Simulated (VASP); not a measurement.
Input of a VASP 6.6.1 run:

The input INCAR:

```
ALGO = Normal
EDIFF = 1E-6
ENCUT = 750
GGA_COMPAT = F
ISIF = 2
ISMEAR = 0
LASPH = T
LCHARG = T
LELF = T
LREAL = F
LVHAR = T
LWAVE = F
NBANDS = 18
NELM = 120
PREC = Accurate
SIGMA = 0.01
```

KPOINTS

```
k-points
0
Gamma
  4 4 4
```

POSCAR

```
Li2IF
1.0
    1.8859540696      1.0888560897      5.7251745259
   -1.8859540696      1.0888560897      5.7251745259
    0.0000000000     -2.1777121796      5.7251745258
F I Li
1 1 2
Direct
    1.0000000000      0.0000000000      0.0000000000
    0.5000000000      0.5000000000      0.5000000000
    0.2720042942      0.2720042942      0.2720042942
    0.7279957058      0.7279957058      0.7279957058
```

Potentials or basis: VASP PAW LDA potentials, release 64 (F, I, Li_sv).

Run with:

```console
$ cat potpaw_LDA.64/F/POTCAR potpaw_LDA.64/I/POTCAR potpaw_LDA.64/Li_sv/POTCAR > POTCAR
$ mpirun -np 1 vasp_std > vasp.out
```

(1) What does it give for the largest force?

(2) Estimate the pressure.

(3) What does it give for the band gap on the k mesh?

Answers

(1) 0.015 eV/Å.

(2) -2.7 GPa.

(3) 1.78 eV.

Caveat: the k points lie up to 0.49 Å⁻¹ apart; spin-orbit coupling is left out, which moves the levels of the heavy elements.

Timing: the LDA single point behind this (4 atoms in its input) took 62 s of wall time on one MPI rank of Intel Xeon 8481C. The host was shared with other jobs, which can slow a run.
